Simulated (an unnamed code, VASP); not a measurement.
**Te2Mo: VASP beside the unnamed code**

File POSCAR:

```
Te2Mo
1.0
    3.4901339362      0.0000000000      0.0000000000
   -1.7450669681      3.0225446514      0.0000000000
    0.0000000000      0.0000000000     31.5341825584
Mo Te
1 2
Direct
    0.3333333333      0.6666666667      0.2854045759
    0.6666666667      0.3333333333      0.3429632458
    0.6666666667      0.3333333333      0.2278459061
```

File INCAR.step1:

```
PREC     = Accurate       # precision mode
ENCUT    = 520            # plane-wave cutoff, eV
ISMEAR   = 0              # smearing method
SIGMA    = 0.01           # smearing width, eV
LREAL    = F              # projectors in reciprocal space
LASPH    = T              # aspherical terms in the spheres
NELM     = 100            # most SCF steps
LDIPOL   = T            
IDIPOL   = 3            
DIPOL    = 0.5 0.5 0.285
NBANDS   = 20             # bands
GGA      = PE             # functional
ALGO     = Normal         # electronic algorithm
EDIFF    = 1E-4           # SCF threshold, eV
LWAVE    = T              # write WAVECAR
LCHARG   = F              # write CHGCAR
```

INCAR.step2

```
PREC     = Accurate       # precision mode
ENCUT    = 520            # plane-wave cutoff, eV
EDIFF    = 1E-6           # SCF threshold, eV
ISMEAR   = 0              # smearing method
SIGMA    = 0.01           # smearing width, eV
LREAL    = F              # projectors in reciprocal space
LASPH    = T              # aspherical terms in the spheres
NELM     = 100            # most SCF steps
ALGO     = Normal         # electronic algorithm
ISIF     = 2              # what is computed and relaxed
LWAVE    = F              # write WAVECAR
LCHARG   = F              # write CHGCAR
LDIPOL   = T            
IDIPOL   = 3            
DIPOL    = 0.5 0.5 0.285
METAGGA  = R2SCAN         # meta-GGA
LMIXTAU  = T            
NBANDS   = 20             # bands
ISTART   = 1
```

The input KPOINTS:

```
Automatic mesh
0
Gamma
  12 12 1
```

Input for the unnamed code:

```yaml
crystal:
  lattice:
    - [3.4901339362, 0.0, 0.0]
    - [-1.7450669681, 3.0225446514, 0.0]
    - [0.0, 0.0, 31.5341825584]
  atoms:
    - { symbol: Mo, position: [0.3333333333, 0.6666666667, 0.2854045759] }
    - { symbol: Te, position: [0.6666666667, 0.3333333333, 0.3429632458] }
    - { symbol: Te, position: [0.6666666667, 0.3333333333, 0.2278459061] }
  periodic: [true, true, false]
kpoints:
  mp_grid: { grid: [12, 12, 1] }
  band_path:
    path:
      - [0.0, 0.0, 0.0]
      - [0.5, 0.0, 0.0]
      - [0.3333333333, 0.3333333333, 0.0]
      - [0.190104, 0.190104, 0.0]
    npoints: 1
hamiltonian:
  xc: r2scan
scf:
  occupations: { method: fixed }
  n_extra_bands: 4
output:
  forces: true
  stress: true
  eigenvalues: true
```

Change from the starting cell: hydrostatic strain -2.0%.

Alike in both runs: task single point; functional r2SCAN; k mesh 12 × 12 × 1; no spin polarisation.

```csv
,VASP,unnamed code
version,VASP 6.6.1,unnamed code
potentials or method,"VASP PAW PBE potentials, release 64 (Mo_sv, Te)","plane waves, PAW"
plane-wave cutoff (eV),520,500
occupations,"gaussian, width 0.01 eV",fixed
valence electrons in the cell,26,46
```

VASP gave:

```
gap on the k mesh at the Fermi level (eV) : 1.30
rms of the force components (eV/Å)        : 0.014
```

Problem. Estimate the unnamed code's values.

Solution. gap on the k mesh at the Fermi level (eV): 1.30; rms of the force components (eV/Å): 0.002.

VASP's potentials were made for PBE, not for r2SCAN. Atom by atom the forces differ by 0.012 eV/Å (rms over components). VASP's potentials hold 26 valence electrons a cell and the unnamed code's 46, so a difference there can come from the potentials and not from the codes.

Spin-orbit coupling is off throughout.

Cost of the runs:

|  | VASP | unnamed code |
| --- | --- | --- |
| wall time | not given | 19 s |
| run on | 1 core | 2 threads |
| processor | AMD EPYC 7R13 | AMD EPYC 7R13 (Zen 3) |
| launch command | `mpirun -np 1 vasp_std > vasp.out` | `dft run input.yaml --threads 2 --pin off --max-ram 29491MiB --backend cpu --events-out ev --progress --plain --runs-dir out` |

Each time is that of a single run on a host shared with other jobs, which can slow it. A time includes anything else that the run computed. The unnamed code was a development build.
